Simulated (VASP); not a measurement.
# ZnS (F-43m) in VASP: notebook

ZnS is run at these levels: PBE; tasks: vibrations by perturbation theory.

Program: VASP 6.6.1. These are calculated values, not measurements. Logs are shortened: lines on timing, memory, paths and dates and some standing lists are left out, and cuts for length are marked.

## (1) The cell of the first run

Symmetry: F-43m, No. 216, cubic system. Conventional cell: a = 5.407 Å, b = 5.407 Å, c = 5.407 Å, α = 90.00°, β = 90.00°, γ = 90.00°. Within 3.1 Å of Zn (site symmetry -43m) lie 4 S at 2.34 Å. Within 3.1 Å of S (site symmetry -43m) lie 4 Zn at 2.34 Å.

## (2) Vibrations by perturbation theory, PBE (19.76 Å³/atom)

File INCAR:

```
SYSTEM = ZnS
  PREC = Accurate
  ENCUT = 520
  EDIFF = 1E-8
  ISMEAR = 0
  SIGMA = 0.01
  LREAL = .FALSE.
  LASPH = .TRUE.
  NELM = 100
  ALGO = Normal
  ISIF = 2
  LWAVE = .FALSE.
  LCHARG = .FALSE.
  GGA = PE
  NBANDS = 16
  IBRION = 8
  NSW = 1
  LEPSILON = .TRUE.
```

File KPOINTS:

```
regular mesh
0
G
  10 10 10
  0 0 0
```

File POSCAR:

```
ZnS
1.0
    0.0000000000      2.7034307514      2.7034307514
    2.7034307514      0.0000000000      2.7034307514
    2.7034307514      2.7034307514      0.0000000000
Zn S
1 1
Direct
    0.0000000000      0.0000000000      0.0000000000
    0.7500000000      0.7500000000      0.7500000000
```

Potentials or basis: VASP PAW PBE potentials, release 64 (Zn, S).

Command:

```
$ cat potpaw_PBE.64/Zn/POTCAR potpaw_PBE.64/S/POTCAR > POTCAR
$ mpirun -np 1 vasp_std > vasp.out
```

OUTCAR:

```text
SYSTEM = ZnS
   PREC = Accurate
   ENCUT = 520
   EDIFF = 1E-8
   ISMEAR = 0
   LREAL = .FALSE.
   LASPH = .TRUE.
   NELM = 100
   ISIF = 2
   GGA = PE
   IBRION = 8
   NSW = 1
   LEPSILON = .TRUE.

 ion  position               nearest neighbor table
   1  0.000  0.000  0.000-   2 2.34   2 2.34   2 2.34   2 2.34
   2  0.750  0.750  0.750-   1 2.34   1 2.34   1 2.34   1 2.34

  LATTYP: Found a face centered cubic cell.
 ALAT       =     5.4068615028

  Lattice vectors:

 A1 = (   0.0000000000,   2.7034307514,   2.7034307514)
 A2 = (   2.7034307514,   0.0000000000,   2.7034307514)
 A3 = (   2.7034307514,   2.7034307514,   0.0000000000)

Analysis of symmetry for initial positions (statically):
=====================================================================
 Subroutine PRICEL returns:
 Original cell was already a primitive cell.

 Routine SETGRP: Setting up the symmetry group for a
 face centered cubic supercell.

 Subroutine GETGRP returns: Found 24 space group operations
 (whereof 24 operations were pure point group operations)
 out of a pool of 48 trial point group operations.

The static configuration has the point symmetry T_d .

Analysis of symmetry for dynamics (positions and initial velocities):
=====================================================================
 Subroutine PRICEL returns:
 Original cell was already a primitive cell.

 Routine SETGRP: Setting up the symmetry group for a
 face centered cubic supercell.

 Subroutine GETGRP returns: Found 24 space group operations
 (whereof 24 operations were pure point group operations)
 out of a pool of 48 trial point group operations.

The dynamic configuration has the point symmetry T_d .

 Subroutine INISYM returns: Found 24 space group operations
 (whereof 24 operations are pure point group operations),
 and found     1 'primitive' translations

[... 688 lines left out ...]
     0.00000  5.49970  0.01457

 MACROSCOPIC STATIC DIELECTRIC TENSOR (including local field effects in DFT)
 ------------------------------------------------------
           5.929776    -0.000000    -0.000000
           0.000000     5.929776    -0.000000
           0.000000     0.000000     5.929776
 ------------------------------------------------------

 PIEZOELECTRIC TENSOR (including local field effects)  for field in x, y, z        (e  Angst)
          XX          YY          ZZ          XY          YZ          ZX
  --------------------------------------------------------------------------------
  x    -0.00000     0.00000    -0.00000     0.00000     1.67637     0.00000
  y    -0.00000     0.00000     0.00000     0.00000     0.00000     1.67637
  z    -0.00000    -0.00000    -0.00000     1.67637     0.00000     0.00000

 PIEZOELECTRIC TENSOR (including local field effects)  for field in x, y, z        (C/m^2)
          XX          YY          ZZ          XY          YZ          ZX
  --------------------------------------------------------------------------------
  x    -0.00000     0.00000    -0.00000     0.00000     0.67968     0.00000
  y    -0.00000     0.00000     0.00000     0.00000     0.00000     0.67968
  z    -0.00000    -0.00000    -0.00000     0.67968     0.00000     0.00000

 BORN EFFECTIVE CHARGES (including local field effects) (in |e|, cummulative output)
 ---------------------------------------------------------------------------------
 ion    1
    1     2.01006    -0.00000    -0.00000
    2    -0.00000     2.01006    -0.00000
    3     0.00000     0.00000     2.01006
 ion    2
    1    -2.01006     0.00000     0.00000
    2     0.00000    -2.01006     0.00000
    3    -0.00000    -0.00000    -2.01006

 INTERNAL STRAIN TENSOR FOR ION    2 for displacements in x,y,z  (eV/Angst):
          X           Y           Z          XY          YZ          ZX
  --------------------------------------------------------------------------------
  x     0.00000     0.00000     0.00000     0.00000     5.49970     0.00000
  y     0.00000     0.00000     0.00000     0.00000     0.00000     5.49970
  z     0.00000     0.00000     0.00000     5.49970     0.00000     0.00000

 SECOND DERIVATIVES (NOT SYMMETRIZED)
 ------------------------------------
               1X          1Y          1Z          2X          2Y          2Z
  1X    -5.786663    0.000000    0.000000    5.786663    0.000000    0.000000
  1Y     0.000000   -5.786663    0.000000    0.000000    5.786663    0.000000
  1Z     0.000000    0.000000   -5.786663    0.000000    0.000000    5.786663
  2X     5.784820    0.000000    0.000000   -5.784820    0.000000    0.000000
  2Y     0.000000    5.784820    0.000000    0.000000   -5.784820    0.000000
  2Z     0.000000    0.000000    5.784820    0.000000    0.000000   -5.784820

 Eigenvectors and eigenvalues of the dynamical matrix
 ----------------------------------------------------

   1 f  =    8.106710 THz    50.935961 2PiTHz  270.410737 cm-1    33.526643 meV
             X         Y         Z           dx          dy          dz
      0.000000  0.000000  0.000000     0.573673   -0.000000    0.000000
      4.055146  4.055146  4.055146    -0.819084    0.000000    0.000000
[... 21 lines left out ...]
   6 f/i=    0.000607 THz     0.003812 2PiTHz    0.020236 cm-1     0.002509 meV
             X         Y         Z           dx          dy          dz
      0.000000  0.000000  0.000000     0.229175   -0.786370    0.000000
      4.055146  4.055146  4.055146     0.160510   -0.550761    0.000000

--------------------------------------------------------------------------------------------------------

 MACROSCOPIC STATIC DIELECTRIC TENSOR IONIC CONTRIBUTION
 ------------------------------------------------------
           3.197785    -0.000000     0.000000
          -0.000000     3.197785    -0.000000
           0.000000    -0.000000     3.197785
 ------------------------------------------------------

 ELASTIC MODULI CONTR FROM IONIC RELAXATION (kBar)
 Direction    XX          YY          ZZ          XY          YZ          ZX
 --------------------------------------------------------------------------------
 XX          -0.0000     -0.0000     -0.0000     -0.0000     -0.0000     -0.0000
 YY          -0.0000     -0.0000     -0.0000     -0.0000     -0.0000     -0.0000
 ZZ          -0.0000     -0.0000     -0.0000     -0.0000     -0.0000     -0.0000
 XY          -0.0000     -0.0000     -0.0000   -211.9613      0.0000      0.0000
 YZ          -0.0000     -0.0000     -0.0000      0.0000   -211.9613      0.0000
 ZX          -0.0000     -0.0000     -0.0000      0.0000      0.0000   -211.9613
 --------------------------------------------------------------------------------

 PIEZOELECTRIC TENSOR IONIC CONTR  for field in x, y, z        (C/m^2)
          XX          YY          ZZ          XY          YZ          ZX
  --------------------------------------------------------------------------------
  x    -0.00000    -0.00000    -0.00000     0.00000    -0.77469     0.00000
  y    -0.00000    -0.00000    -0.00000     0.00000     0.00000    -0.77469
  z    -0.00000    -0.00000    -0.00000    -0.77469    -0.00000    -0.00000
```

It took 13 min on 1 thread of Intel Xeon Platinum 8259CL at 2.50GHz (Skylake/Cascade Lake), shared host; peak memory 0.38 GiB.

Results:

```yaml
Electronic_dielectric_tensor_diagonal: 5.93
Born_charges_mean_of_the_diagonal: Zn +2.01; S -2.01 e
Highest_phonon_frequency_at_Γ_LO-TO_splitting_left_out: 270 cm⁻¹
```

Phonon frequencies in cm⁻¹ (negative: imaginary):
| q point | frequencies |
| --- | --- |
| (0.000, 0.000, 0.000) | 0 0 0 270 270 270 |

Electronic dielectric tensor:
```
5.93 0.00 0.00
0.00 5.93 0.00
0.00 0.00 5.93
```

Born effective charge tensors (e):
atom 1, Zn
```
2.01 0.00 0.00
0.00 2.01 0.00
0.00 0.00 2.01
```
atom 2, S
```
-2.01  0.00  0.00
 0.00 -2.01  0.00
 0.00  0.00 -2.01
```

Caveat: the cell stands under pressure or tension, which shifts response properties.

## (3) Vibrations by perturbation theory, PBE

This run uses another cell than the first one, of 20.16 Å³/atom.

File INCAR:

```
PREC = Accurate
ENCUT = 520
EDIFF = 1E-8
ISMEAR = 0
SIGMA = 0.01
LREAL = False
LASPH = True
NELM = 80
ALGO = Normal
ISIF = 2
LWAVE = False
LCHARG = True
GGA = PE
IBRION = 8
NSW = 1
LEPSILON = True
```

File KPOINTS:

```
regular mesh
0
Gamma
  10 10 10
```

File POSCAR:

```
ZnS
1.0
    0.0000000000      2.7216977295      2.7216977295
    2.7216977295      0.0000000000      2.7216977295
    2.7216977295      2.7216977295      0.0000000000
Zn S
1 1
Direct
    0.0000000000      0.0000000000      0.0000000000
    0.7500000000      0.7500000000      0.7500000000
```

Potentials or basis: VASP PAW PBE potentials, release 64 (Zn, S).

Command:

```
$ cat potpaw_PBE.64/Zn/POTCAR potpaw_PBE.64/S/POTCAR > POTCAR
$ mpirun -np 1 vasp_std > vasp.out
```

OUTCAR:

```text
PREC = Accurate
   ENCUT = 520
   EDIFF = 1E-8
   ISMEAR = 0
   LREAL = False
   LASPH = True
   NELM = 80
   ISIF = 2
   GGA = PE
   IBRION = 8
   NSW = 1
   LEPSILON = True

 ion  position               nearest neighbor table
   1  0.000  0.000  0.000-   2 2.36   2 2.36   2 2.36   2 2.36
   2  0.750  0.750  0.750-   1 2.36   1 2.36   1 2.36   1 2.36

  LATTYP: Found a face centered cubic cell.
 ALAT       =     5.4433954590

  Lattice vectors:

 A1 = (   0.0000000000,   2.7216977295,   2.7216977295)
 A2 = (   2.7216977295,   0.0000000000,   2.7216977295)
 A3 = (   2.7216977295,   2.7216977295,   0.0000000000)

Analysis of symmetry for initial positions (statically):
=====================================================================
 Subroutine PRICEL returns:
 Original cell was already a primitive cell.

 Routine SETGRP: Setting up the symmetry group for a
 face centered cubic supercell.

 Subroutine GETGRP returns: Found 24 space group operations
 (whereof 24 operations were pure point group operations)
 out of a pool of 48 trial point group operations.

The static configuration has the point symmetry T_d .

Analysis of symmetry for dynamics (positions and initial velocities):
=====================================================================
 Subroutine PRICEL returns:
 Original cell was already a primitive cell.

 Routine SETGRP: Setting up the symmetry group for a
 face centered cubic supercell.

 Subroutine GETGRP returns: Found 24 space group operations
 (whereof 24 operations were pure point group operations)
 out of a pool of 48 trial point group operations.

The dynamic configuration has the point symmetry T_d .

 Subroutine INISYM returns: Found 24 space group operations
 (whereof 24 operations are pure point group operations),
 and found     1 'primitive' translations

----------------------------------------------------------------------------------------

                                     Primitive cell

  volume of cell :      40.3227

  direct lattice vectors                    reciprocal lattice vectors
     0.000000000  2.721697730  2.721697730    -0.183708865  0.183708865  0.183708865
     2.721697730  0.000000000  2.721697730     0.183708865 -0.183708865  0.183708865
     2.721697730  2.721697730  0.000000000     0.183708865  0.183708865 -0.183708865

  length of vectors
     3.849061842  3.849061842  3.849061842     0.318193087  0.318193087  0.318193087

  position of ions in fractional coordinates (direct lattice)
     0.000000000  0.000000000  0.000000000
     0.750000000  0.750000000  0.750000000

  ion indices of the primitive-cell ions
   primitive index   ion index
                 1           1
[... 571 lines left out ...]
    -0.00031  0.68224  0.00000
     0.68224 -0.00031  0.00000
     0.00000  0.00000 -0.00009

--------------------------------------- Ionic step        4  -------------------------------------------

------------------------ aborting loop because EDIFF is reached ----------------------------------------

[... ionic steps 5 to 6 ...]

--------------------------------------- Ionic step        7  -------------------------------------------

 Free energy of the ion-electron system (eV)
  ---------------------------------------------------
  ---------------------------------------------------
  free energy    TOTEN  =        -0.10585158 eV

  energy without entropy =       -0.10585158

------------------------ aborting loop because EDIFF is reached ----------------------------------------

 INTERNAL STRAIN TENSOR  FOR ION    2  DIRECTION 1   (eV/Angst):
 -----------------------------------------------------------------------------
    -0.01205  0.00000  0.00000
     0.00000  0.01241  4.79001
     0.00000  4.79001  0.01241

 MACROSCOPIC STATIC DIELECTRIC TENSOR (including local field effects in DFT)
 ------------------------------------------------------
           5.947245     0.000000     0.000000
          -0.000000     5.947245     0.000000
          -0.000000    -0.000000     5.947245
 ------------------------------------------------------

 PIEZOELECTRIC TENSOR (including local field effects)  for field in x, y, z        (e  Angst)
          XX          YY          ZZ          XY          YZ          ZX
  --------------------------------------------------------------------------------
  x    -0.00000    -0.00000    -0.00000     0.00000     1.72750     0.00000
  y     0.00000     0.00000     0.00000     0.00000     0.00000     1.72750
  z     0.00000     0.00000    -0.00000     1.72750     0.00000     0.00000

 PIEZOELECTRIC TENSOR (including local field effects)  for field in x, y, z        (C/m^2)
          XX          YY          ZZ          XY          YZ          ZX
  --------------------------------------------------------------------------------
  x    -0.00000    -0.00000    -0.00000     0.00000     0.68640     0.00000
  y     0.00000     0.00000     0.00000     0.00000     0.00000     0.68640
  z     0.00000     0.00000    -0.00000     0.68640     0.00000     0.00000

 BORN EFFECTIVE CHARGES (including local field effects) (in |e|, cummulative output)
 ---------------------------------------------------------------------------------
 ion    1
    1     2.03660    -0.00000     0.00000
    2    -0.00000     2.03660    -0.00000
    3    -0.00000     0.00000     2.03660
 ion    2
    1    -2.03660     0.00000    -0.00000
    2     0.00000    -2.03660     0.00000
    3     0.00000    -0.00000    -2.03660

 INTERNAL STRAIN TENSOR FOR ION    2 for displacements in x,y,z  (eV/Angst):
          X           Y           Z          XY          YZ          ZX
  --------------------------------------------------------------------------------
  x    -0.00000     0.00000     0.00000     0.00000     4.79001     0.00000
  y     0.00000    -0.00000     0.00000     0.00000     0.00000     4.79001
  z     0.00000     0.00000    -0.00000     4.79001     0.00000     0.00000

 SECOND DERIVATIVES (NOT SYMMETRIZED)
 ------------------------------------
               1X          1Y          1Z          2X          2Y          2Z
  1X    -5.400550    0.000000    0.000000    5.400550    0.000000    0.000000
  1Y     0.000000   -5.400550    0.000000    0.000000    5.400550    0.000000
  1Z     0.000000    0.000000   -5.400550    0.000000    0.000000    5.400550
  2X     5.390593    0.000000    0.000000   -5.390593    0.000000    0.000000
  2Y     0.000000    5.390593    0.000000    0.000000   -5.390593    0.000000
  2Z     0.000000    0.000000    5.390593    0.000000    0.000000   -5.390593

 Eigenvectors and eigenvalues of the dynamical matrix
 ----------------------------------------------------

   1 f  =    7.827574 THz    49.182099 2PiTHz  261.099771 cm-1    32.372231 meV
             X         Y         Z           dx          dy          dz
      0.000000  0.000000  0.000000     0.573967   -0.000000   -0.000000
      4.082547  4.082547  4.082547    -0.818878   -0.000000   -0.000000
[... 21 lines left out ...]
   6 f/i=    0.003395 THz     0.021331 2PiTHz    0.113241 cm-1     0.014040 meV
             X         Y         Z           dx          dy          dz
      0.000000  0.000000  0.000000     0.001999   -0.101673    0.812539
      4.082547  4.082547  4.082547     0.001401   -0.071264    0.569524

--------------------------------------------------------------------------------------------------------

 MACROSCOPIC STATIC DIELECTRIC TENSOR IONIC CONTRIBUTION
 ------------------------------------------------------
           3.449773    -0.000000     0.000000
          -0.000000     3.449773    -0.000000
           0.000000    -0.000000     3.449773
 ------------------------------------------------------

 ELASTIC MODULI CONTR FROM IONIC RELAXATION (kBar)
 Direction    XX          YY          ZZ          XY          YZ          ZX
 --------------------------------------------------------------------------------
 XX          -0.0000      0.0000      0.0000     -0.0000      0.0000     -0.0000
 YY           0.0000     -0.0000      0.0000     -0.0000     -0.0000      0.0000
 ZZ           0.0000      0.0000     -0.0000      0.0000     -0.0000     -0.0000
 XY          -0.0000     -0.0000      0.0000   -168.9619      0.0000      0.0000
 YZ           0.0000     -0.0000     -0.0000      0.0000   -168.9619      0.0000
 ZX          -0.0000      0.0000     -0.0000      0.0000      0.0000   -168.9619
 --------------------------------------------------------------------------------

 PIEZOELECTRIC TENSOR IONIC CONTR  for field in x, y, z        (C/m^2)
          XX          YY          ZZ          XY          YZ          ZX
  --------------------------------------------------------------------------------
  x     0.00000    -0.00000    -0.00000    -0.00000    -0.71839     0.00000
  y    -0.00000     0.00000    -0.00000     0.00000     0.00000    -0.71839
  z    -0.00000    -0.00000     0.00000    -0.71839     0.00000    -0.00000
```

OSZICAR:

```text
N       E                     dE             d eps       ncg     rms          rms(c)
DAV:   1     0.907523851388E+02    0.90752E+02   -0.92485E+03  1222   0.165E+03
DAV:   2    -0.776736878980E+00   -0.91529E+02   -0.87356E+02  1332   0.289E+02
DAV:   3    -0.719311032739E+01   -0.64164E+01   -0.63757E+01  1487   0.763E+01
DAV:   4    -0.727829906267E+01   -0.85189E-01   -0.85154E-01  1372   0.922E+00
[... 182 lines left out ...]
RMM:   9    -0.105850764950E+00    0.11891E-05    0.16384E-09  7582   0.270E-04    0.118E-04
RMM:  10    -0.105851449253E+00   -0.68430E-06   -0.17192E-08  7448   0.121E-04    0.137E-05
RMM:  11    -0.105851587658E+00   -0.13840E-06   -0.24618E-08  8205   0.499E-05    0.118E-05
RMM:  12    -0.105851574827E+00    0.12830E-07   -0.16819E-08  7761   0.192E-05    0.119E-06
RMM:  13    -0.105851580537E+00   -0.57099E-08   -0.21876E-08  5687   0.115E-05    0.180E-06
 Linear response finished
```

Wall time 14 min (1 thread of Intel Xeon Platinum 8259CL at 2.50GHz (Skylake/Cascade Lake), shared host); peak memory 0.37 GiB.

What came out:

```yaml
Electronic_dielectric_tensor_diagonal: 5.95
Born_charges_mean_of_the_diagonal: Zn +2.04; S -2.04 e
Highest_phonon_frequency_at_Γ_LO-TO_splitting_left_out: 261 cm⁻¹
```

Phonon frequencies in cm⁻¹ (negative: imaginary):
```csv
q point,frequencies
"(0.000, 0.000, 0.000)",0 0 0 261 261 261
```

Electronic dielectric tensor:
```
5.95 0.00 0.00
0.00 5.95 0.00
0.00 0.00 5.95
```

Born effective charge tensors (e):
atom 1, Zn
```
2.04 0.00 0.00
0.00 2.04 0.00
0.00 0.00 2.04
```
atom 2, S
```
-2.04  0.00  0.00
 0.00 -2.04  0.00
 0.00  0.00 -2.04
```
